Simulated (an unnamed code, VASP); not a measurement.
## Ni: VASP beside the unnamed code

Contents of INCAR:

```
SYSTEM = Ni
  PREC = Accurate
  ENCUT = 520
  EDIFF = 1E-7
  ISMEAR = -1
  SIGMA = 0.05
  LREAL = .False.
  LASPH = .True.
  NELM = 150
  ALGO = Normal
  ISIF = 2
  LWAVE = .False.
  LCHARG = .False.
  ISPIN = 2
  MAGMOM = 1 1 1 1 1 1 1
  LORBIT = 11
  LMAXMIX = 4
  LDIPOL = .True.
  IDIPOL = 3
  DIPOL = 0.5 0.5 0.500
  GGA = PE
  NBANDS = 48
  KPAR = 4
```

Contents of KPOINTS:

```
regular mesh
0
Gamma
  15 10 1
  0 0 0
```

File POSCAR:

```
Ni
1.0
    2.4880369114      0.0000000000      0.0000000000
    0.0000000000      3.5186155437      0.0000000000
    0.0000000000      0.0000000000     23.4641000000
Ni
7
Direct
    0.0000000000      0.0000000000      0.3449401603
    0.5000000000      0.5000000000      0.3923574773
    0.0000000000      0.0000000000      0.4473665995
    0.5000000000      0.5000000000      0.4999998120
    0.0000000000      0.0000000000      0.5526332006
    0.5000000000      0.5000000000      0.6076426648
    0.0000000000      0.0000000000      0.6550600855
```

Input for the unnamed code:

```yaml
crystal:
  lattice:
    - [2.4880369114, 0.0, 0.0]
    - [0.0, 3.5186155437, 0.0]
    - [0.0, 0.0, 23.4641]
  atoms:
    - { symbol: Ni, position: [0.0, 0.0, 0.3449401603], spin: 1.0 }
    - { symbol: Ni, position: [0.5, 0.5, 0.3923574773], spin: 1.0 }
    - { symbol: Ni, position: [0.0, 0.0, 0.4473665995], spin: 1.0 }
    - { symbol: Ni, position: [0.5, 0.5, 0.499999812], spin: 1.0 }
    - { symbol: Ni, position: [0.0, 0.0, 0.5526332006], spin: 1.0 }
    - { symbol: Ni, position: [0.5, 0.5, 0.6076426648], spin: 1.0 }
    - { symbol: Ni, position: [0.0, 0.0, 0.6550600855], spin: 1.0 }
magnetization:
  spin_polarized: true
kpoints:
  mp_grid: { grid: [15, 10, 1] }
scf:
  occupations: { method: fermi_dirac, width: 0.05 }
hamiltonian:
  xc: pbe
  pseudopotentials: { kind: all_electron, lapw: { basis_error: 0.001 } }
output:
  forces: true
  stress: true
  eigenvalues: true
efield:
  axis: 3
  amplitude: 0
  dipole_correction: true
```

Alike in both runs: task single point; functional PBE; k mesh 15 × 10 × 1; occupations fermi-dirac, width 0.05 eV; collinear spin.

```csv
,VASP,unnamed code
version,VASP 6.6.1,unnamed code
potentials or method,"VASP PAW PBE potentials, release 64 (Ni), cutoff 520 eV","all-electron LAPW, scalar-relativistic"
```

|  | VASP | unnamed code | unnamed code less VASP |
| --- | --- | --- | --- |
| net moment per atom (μB) | 0.68 | 0.69 | +0.013 |
| size of the moment on the site where the two differ most (μB) | 0.65 | 0.69 | +0.034 |

Site moments also hang on the region over which each program counts them. The unnamed code ran all-electron here, and VASP with PAW potentials.

Run times:

|  | VASP | unnamed code |
| --- | --- | --- |
| wall time | not given | 12 min |
| run on | 4 cores (one MPI rank each) | 4 threads |
| processor | Intel Xeon Platinum 8259CL (Skylake/Cascade Lake) | Arm Neoverse V1 |
| launch command | `mpirun -np 4 vasp_std > vasp.out` | `dft run input.yaml --threads 4 --pin off --max-ram 12288MiB --backend cpu --events-out ev --progress --plain --runs-dir out` |

Each time is that of a single run on a shared host, so it is rough. A time includes anything else that the run computed. The unnamed code was a development build. These times show the scale of the cost.
